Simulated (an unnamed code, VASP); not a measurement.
## Two plane-wave programs on ReP

Contents of INCAR:

```
SYSTEM = ReP
PREC = Accurate
ENCUT = 600
EDIFF = 1E-6
ISMEAR = 0
SIGMA = 0.05
LREAL = .False.
LASPH = .True.
NELM = 200
ALGO = Normal
ISIF = 2
LWAVE = .False.
LCHARG = .False.
LNONCOLLINEAR = .True.
MAGMOM = 0 0 0 0 0 0
LORBIT = 11
LSORBIT = .True.
GGA_COMPAT = .False.
LORBMOM = .True.
LMAXMIX = 4
GGA = PE
NBANDS = 24
```

Contents of KPOINTS:

```
Automatic mesh
0
Gamma
  12 12 12
  0 0 0
```

File POSCAR:

```
ReP
1.0
    0.0000000000      2.4579799456      2.4579799456
    2.4579799456      0.0000000000      2.4579799456
    2.4579799456      2.4579799456      0.0000000000
Re P
1 1
Direct
    0.5000000000      0.5000000000      0.5000000000
    0.0000000000      0.0000000000      0.0000000000
```

Input for the unnamed code:

```yaml
crystal:
  lattice:
    - [0.0, 2.4579799456, 2.4579799456]
    - [2.4579799456, 0.0, 2.4579799456]
    - [2.4579799456, 2.4579799456, 0.0]
  atoms:
    - { symbol: Re, position: [0.5, 0.5, 0.5] }
    - { symbol: P, position: [0.0, 0.0, 0.0] }
basis:
  ecutwfc: 420
  ecutrho_ratio: 4
kpoints:
  mp_grid: { grid: [12, 12, 12] }
hamiltonian:
  xc: pbe
  pseudopotentials: { kind: paw_fr }
scf:
  occupations: { method: gaussian, width: 0.05 }
output:
  forces: true
  stress: true
magnetization:
  noncollinear: true
  spin_orbit: true
```

Alike in both runs: task single point; functional PBE; k mesh 12 × 12 × 12; occupations gaussian, width 0.05 eV; non-collinear spin, spin-orbit coupling.

|  | VASP | unnamed code |
| --- | --- | --- |
| version | VASP 6.6.1 | unnamed code |
| potentials or method | VASP PAW PBE potentials, release 64 (Re, P) | scalar-relativistic, plane waves, PAW |
| plane-wave cutoff (eV) | 600 | 420 |
| valence electrons in the cell | 12 | 20 |

|  | VASP | unnamed code | unnamed code less VASP |
| --- | --- | --- | --- |
| pressure (GPa) | 2.3 | 1.3 | -0.97 |

With one functional, cell and mesh, what is left measures potentials, basis and numerics. VASP's potentials hold 12 valence electrons a cell and the unnamed code's 20, so a difference there can come from the potentials and not from the codes.

How long it took:

- unnamed code: 3.6 s of wall time on 2 threads of an Arm Neoverse V2, started by `dft run input.yaml --threads 2 --pin off --max-ram 2662MiB --backend cpu --events-out ev --progress --plain --runs-dir out`.

Each run was timed once on a host shared with other jobs, which can slow it. A time includes anything else that the run computed. The unnamed code was a development build.
